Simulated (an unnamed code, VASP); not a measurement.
**Two plane-wave programs on CuO**

```
O Cu
1.0
     2.94879    0.00000    0.00000
     0.00760    2.94878    0.00000
     0.00000    0.00000   29.16554
O Cu
6 6
Cartesian
  1.4787 1.4756 7.6780
  1.4796 1.4756 10.0735
  1.4797 1.4760 12.6430
  1.4801 1.4760 15.2215
  1.4801 1.4764 17.7895
  1.4805 1.4765 20.3724
  1.4754 0.0012 8.7863
  0.0052 1.4758 11.3588
  1.4761 0.0016 13.9269
  0.0057 1.4762 16.5073
  1.4765 0.0020 19.0837
  0.0061 1.4765 21.5522
```

Alike in both runs: functional PBE; k mesh 12 × 12 × 1; occupations gaussian, width 0.1 eV; no spin polarisation.

The unnamed code relaxed the structure, and its values are those at the end. VASP's run is a single point on that final structure, the one shown.

```csv
,VASP,unnamed code
version,VASP 6.6.1,unnamed code
potentials or method,"VASP PAW PBE potentials, release 64 (O, Cu)","scalar-relativistic, plane waves, PAW"
plane-wave cutoff (eV),520,420
valence electrons in the cell,102,150
```

```tsv
	VASP	unnamed code	unnamed code less VASP
gap on the k mesh at the Fermi level (eV)	none	none	-
rms of the force components (eV/Å)	0.026	0.000	-0.0254
```

A gap of «none» marks a metal or a gap that the smearing closes. VASP's potentials hold 102 valence electrons a cell and the unnamed code's 150, so a difference there can come from the potentials and not from the codes. The unnamed code's warnings: xc potential rough in thin density.

Cost of the runs:

- unnamed code: 7.3 min of wall time on 1 thread of an AMD EPYC 9B45 (Zen 5), started by `dft run input.yaml --threads 1 --pin off --max-ram 2560MiB --backend cpu --events-out ev --progress --plain --runs-dir out`.

Each run was timed once on a shared host, so it is rough. The unnamed code's time covers its whole relaxation, of 6 steps. The unnamed code was a development build.
